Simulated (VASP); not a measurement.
# Cu5N in VASP: relaxation of the atoms with PBEsol

Aim: the relaxation of the atoms of Cu5N with PBEsol.

All numbers are computed with VASP 6.6.1; they aren't measurements. Logs are shortened: lines on timing, memory, paths and dates and some standing lists are left out, and cuts for length are marked.

## 1. The cell of the first run

The cell holds a slab with vacuum, 6 atoms: a = 2.520 Å, b = 2.520 Å, c = 26.127 Å, α = 90.00°, β = 90.00°, γ = 90.00°.

## 2. Relaxation of the atoms, PBEsol

File INCAR:

```
SYSTEM = Cu5N
  PREC = Accurate
  ENCUT = 520
  EDIFF = 1E-6
  ISMEAR = 0
  SIGMA = 0.1
  LREAL = .False.
  LASPH = .True.
  NELM = 80
  ALGO = Normal
  ISIF = 2
  LWAVE = .False.
  LCHARG = .False.
  LDIPOL = .True.
  IDIPOL = 3
  DIPOL = 0.5 0.5 0.497
  GGA = PS
  IBRION = 2
  NSW = 90
  EDIFFG = -0.03
```

File KPOINTS:

```
Automatic mesh
0
Gamma
  11 11 1
  0 0 0
```

File POSCAR:

```
Cu5N
1.0
    2.5196845177      0.0000000000      0.0000000000
    0.0000000000      2.5196845177      0.0000000000
    0.0000000000      0.0000000000     26.1267440356
Cu N
5 1
Selective dynamics
Direct
    0.5000000000      0.5000000000      0.3253371330  F F F
    0.0000000000      0.0000000000      0.3935310881  F F F
    0.5000000000      0.5000000000      0.4617595510  T T T
    0.0000000000      0.0000000000      0.5301405430  T T T
    0.5000000000      0.5000000000      0.5961312257  T T T
    0.5000000000      0.5000000000      0.6742121377  T T T
```

Potentials or basis: VASP PAW PBE potentials, release 64 (Cu, N).

The run is started by

```console
$ cat potpaw_PBE.64/Cu/POTCAR potpaw_PBE.64/N/POTCAR > POTCAR
$ mpirun -np 1 vasp_std > vasp.out
```

OUTCAR:

```text
SYSTEM = Cu5N
   PREC = Accurate
   ENCUT = 520
   EDIFF = 1E-6
   ISMEAR = 0
   LREAL = .False.
   LASPH = .True.
   NELM = 80
   ISIF = 2
   GGA = PS
   IBRION = 2
   NSW = 90
   EDIFFG = -0.03

 ion  position               nearest neighbor table
   1  0.500  0.500  0.325-   2 2.52   2 2.52   2 2.52   2 2.52
   2  0.000  0.000  0.394-   1 2.52   1 2.52   1 2.52   1 2.52   3 2.52   3 2.52   3 2.52   3 2.52

   3  0.500  0.500  0.462-   2 2.52   2 2.52   2 2.52   2 2.52   4 2.52   4 2.52   4 2.52   4 2.52

   4  0.000  0.000  0.530-   5 2.48   5 2.48   5 2.48   5 2.48   3 2.52   3 2.52   3 2.52   3 2.52

   5  0.500  0.500  0.596-   6 2.04   4 2.48   4 2.48   4 2.48   4 2.48
   6  0.500  0.500  0.674-   5 2.04

  LATTYP: Found a simple tetragonal cell.
 ALAT       =     2.5196845177
 C/A-ratio  =    10.3690536859

  Lattice vectors:

 A1 = (   2.5196845177,   0.0000000000,   0.0000000000)
 A2 = (   0.0000000000,   2.5196845177,   0.0000000000)
 A3 = (   0.0000000000,   0.0000000000,  26.1267440356)

Analysis of symmetry for initial positions (statically):
=====================================================================
 Subroutine PRICEL returns:
 Original cell was already a primitive cell.

 Routine SETGRP: Setting up the symmetry group for a
 simple tetragonal supercell.

 Subroutine GETGRP returns: Found  8 space group operations
 (whereof  8 operations were pure point group operations)
 out of a pool of 16 trial point group operations.

The static configuration has the point symmetry C_4v.

Analysis of symmetry for dynamics (positions and initial velocities):
=====================================================================
 Subroutine PRICEL returns:
 Original cell was already a primitive cell.

 Routine SETGRP: Setting up the symmetry group for a
 simple tetragonal supercell.

 Subroutine GETGRP returns: Found  8 space group operations
 (whereof  8 operations were pure point group operations)
 out of a pool of 16 trial point group operations.

The dynamic configuration has the point symmetry C_4v.

Analysis of constrained symmetry for selective dynamics:
=====================================================================
 Subroutine PRICEL returns:
 Original cell was already a primitive cell.
[... 137 lines left out ...]
   GGA     = PS    functional components
   LHFCALC =     F    Hartree Fock is set to
   AEXX    =    0.0000 exact exchange contribution
   IVDW    =     0    specifies the selected vdW correction
   LEPSILON=     F    determine dielectric tensor
   LRPA    =     F    only Hartree local field effects (RPA)
 conjugate gradient relaxation of ions
 non-spin polarized calculation
 Gauss-broadening in eV      SIGMA  =   0.10
  energy-cutoff  :      520.00
  volume of cell :      165.87
 maximum number of plane-waves:      4533
 NGX is ok and might be reduce to    20

 dipolmoment           0.000000      0.000000     -0.140609 electrons x Angstroem

--------------------------------------- Ionic step        1  -------------------------------------------

 number of electron      60.0000000 magnetization

 Free energy of the ion-electron system (eV)
  ---------------------------------------------------
  ext. energy  EPLUGINS =         0.00000000
  ---------------------------------------------------
  free energy    TOTEN  =       -24.75179426 eV

  energy without entropy =      -24.73988189  energy(sigma->0) =      -24.74583807

------------------------ aborting loop because EDIFF is reached ----------------------------------------

  FORCE on cell =-STRESS in cart. coord.  units (eV):
  Direction    XX          YY          ZZ          XY          YZ          ZX
  --------------------------------------------------------------------------------------
  -------------------------------------------------------------------------------------
  Total       -3.7875362     -3.7875362     -3.5666188      0.0000000      0.0000000      0.0000000
  in kB      -36.5838787    -36.5838787    -34.4500335      0.0000000      0.0000000      0.0000000
  external PRESSURE =     -35.8725969 kB  Pullay stress =       0.0000000 kB
[... 101 lines left out ...]
  FREE ENERGIE OF THE ION-ELECTRON SYSTEM (eV)
  ---------------------------------------------------
  free  energy   TOTEN  =       -25.1119092507 eV

  energy  without entropy=      -25.1005051456  energy(sigma->0) =      -25.10620720

[... ionic steps 4 to 8 ...]

--------------------------------------- Ionic step        9  -------------------------------------------

 number of electron      60.0000001 magnetization

------------------------ aborting loop because EDIFF is reached ----------------------------------------
[... 75 lines left out ...]
--------------------------------------- Ionic step       11  -------------------------------------------

 number of electron      59.9999994 magnetization

 dipolmoment           0.000000      0.000000      0.113336 electrons x Angstroem

 Free energy of the ion-electron system (eV)
  ---------------------------------------------------
  ext. energy  EPLUGINS =         0.00000000
  ---------------------------------------------------
  free energy    TOTEN  =       -25.12148932 eV

  energy without entropy =      -25.11023489  energy(sigma->0) =      -25.11586210

 E-fermi :  -0.9581     XC(G=0):  -5.8257

 val. band max:       -0.9687269055   @ k =   0.1818   0.0000   0.0000
 cond. band min:      -0.8720959409   @ k =   0.3636   0.3636   0.0000
 fundamental gap:      0.0966309646
 Fermi energy:        -0.9581444951

 k-point     1 :       0.0000    0.0000    0.0000
  band No.  band energies     occupation
      1     -15.3523      2.00000
      2     -10.1961      2.00000
      3      -8.9831      2.00000
      4      -7.3083      2.00000
      5      -6.2109      2.00000
      6      -5.9756      2.00000
[... 808 lines left out ...]
     35       5.5964      0.00000
     36       6.6303      0.00000

------------------------ aborting loop because EDIFF is reached ----------------------------------------

 vacuum level on the upper side and lower side of the slab       (xc-potential included)         1.572        -1.592

  FORCE on cell =-STRESS in cart. coord.  units (eV):
  Direction    XX          YY          ZZ          XY          YZ          ZX
  --------------------------------------------------------------------------------------
  -------------------------------------------------------------------------------------
  Total       -3.5866486     -3.5866486     -0.3861402      0.0000000      0.0000000      0.0000000
  in kB      -34.6435017    -34.6435017     -3.7297351      0.0000000      0.0000000      0.0000000
  external PRESSURE =     -24.3389128 kB  Pullay stress =       0.0000000 kB
[... 21 lines left out ...]
  FREE ENERGIE OF THE ION-ELECTRON SYSTEM (eV)
  ---------------------------------------------------
  free  energy   TOTEN  =       -25.1214893220 eV

  energy  without entropy=      -25.1102348858  energy(sigma->0) =      -25.11586210

 reached required accuracy - stopping structural energy minimisation

 vacuum level on the upper side and lower side of the slab         6.975         3.746
```

OSZICAR:

```text
N       E                     dE             d eps       ncg     rms          rms(c)
DAV:   1     0.540160165739E+03    0.54016E+03   -0.26909E+04  1520   0.213E+03
DAV:   2     0.384110617283E+02   -0.50175E+03   -0.48877E+03  1512   0.430E+02
[... 140 lines left out ...]
DAV:   2    -0.251216668747E+02   -0.73604E-03   -0.77049E-03  2324   0.103E+00    0.866E-02
DAV:   3    -0.251216531146E+02    0.13760E-04   -0.49092E-03  2516   0.128E+00    0.766E-02
DAV:   4    -0.251215051870E+02    0.14793E-03   -0.13529E-03  2360   0.887E-01    0.335E-02
DAV:   5    -0.251214947160E+02    0.10471E-04   -0.98324E-05  2484   0.353E-01    0.224E-02
DAV:   6    -0.251214947553E+02   -0.39247E-07   -0.96063E-05  2900   0.369E-01    0.158E-02
DAV:   7    -0.251214893900E+02    0.53652E-05   -0.35517E-05  2192   0.253E-01    0.467E-03
DAV:   8    -0.251214893220E+02    0.68017E-07   -0.69056E-06  1376   0.526E-02
  11 F= -.25121489E+02 E0= -.25115862E+02  d E =-.874216E-03
```

Wall time 23 min (1 thread of Intel Xeon 8259CL, shared host); peak memory 0.33 GiB.

Results:

* Free energy: -25.1215 eV
* Energy gained by relaxing: 61.6 meV/atom
* Ionic steps: 11
* Band gap on the k mesh: zero (bands 30 and 31 overlap by 2.68 eV)

The path:
| step | energy change (eV) | largest force on free atoms (eV/Å) | pressure (GPa) |
| --- | --- | --- | --- |
| 1 | 0.0000 | 2.2594 | -3.59 |
| 2 | -0.3295 | 0.9492 | -3.07 |
| 3 | -0.3601 | 0.3412 | -2.46 |
| 4 | -0.3609 | 0.3211 | -2.57 |
| 5 | -0.3608 | 0.3305 | -2.50 |
| 6 | -0.3658 | 0.1876 | -2.45 |
| 7 | -0.3673 | 0.2183 | -2.38 |
| 8 | -0.3684 | 0.1481 | -2.53 |
| 9 | -0.3688 | 0.1056 | -2.47 |
| 10 | -0.3695 | 0.0519 | -2.45 |
| 11 | -0.3697 | 0.0159 | -2.43 |

Final structure:
```
CELL_PARAMETERS angstrom
2.51968 0.00000 0.00000
0.00000 2.51968 0.00000
0.00000 0.00000 26.12674
ATOMIC_POSITIONS crystal
Cu 0.50000 0.50000 0.32534
Cu 0.00000 0.00000 0.39353
Cu 0.50000 0.50000 0.46222
Cu 0.00000 0.00000 0.53104
Cu 0.50000 0.50000 0.60113
N 0.50000 0.50000 0.66865
```

Caveat: the PAW data sets were made with another functional, which shifts forces and pressure a little. With open d or f shells a metallic result of PBEsol can be an artefact of self-interaction; +U or a hybrid may open a gap.

The gap in the log of VASP goes by the Fermi energy; the results here count the filled bands.